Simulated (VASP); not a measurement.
Set up this calculation in VASP 6.6.1, as the native input.

```yaml
Task: single point
Functional: LDA
Potentials_or_basis: VASP PAW LDA potentials, release 64 (Ga_d)
Cutoff: 500 eV
k_mesh: 16 × 16 × 16
Occupations: fermi-dirac, width 0.05 eV
Spin: no spin polarisation
Dipole_correction: no
Further_INCAR_settings: ALGO = Normal; EDIFF = 1e-06; NBANDS = 12
```

The structure of Ga lies in POSCAR:

```
Ga
1.0
   -1.5399504682      1.5399504682      1.5399504682
    1.5399504682     -1.5399504682      1.5399504682
    1.5399504682      1.5399504682     -1.5399504682
Ga
1
Direct
    0.0000000000      0.0000000000      0.0000000000
```

This isn't the form of Ga at room conditions, which is orthorhombic.

One way to write it, as run:

INCAR

```
ALGO = Normal ; EDIFF = 1E-6
ENCUT = 500 ; GGA = CA
GGA_COMPAT = F ; ISIF = 2
ISMEAR = -1 ; LASPH = T
LCHARG = F ; LREAL = F
LWAVE = F ; NBANDS = 12
NELM = 120 ; PREC = Accurate
SIGMA = 0.05
```

KPOINTS

```
k-points
0
Gamma
  16 16 16
```

Potentials or basis: VASP PAW LDA potentials, release 64 (Ga_d).

Run with:

```sh
$ cat potpaw_LDA.64/Ga_d/POTCAR > POTCAR
$ mpirun -np 1 vasp_std > vasp.out
```

It gave:

* Pressure: 17.1 GPa
* Band gap on the k mesh: zero (an odd number of electrons rules out a gap without spin polarisation)

Caveat: the cell stands under pressure.

It took 13 s on 1 thread of Intel Xeon 8481C, with other jobs on the host, peak memory 0.13 GiB.
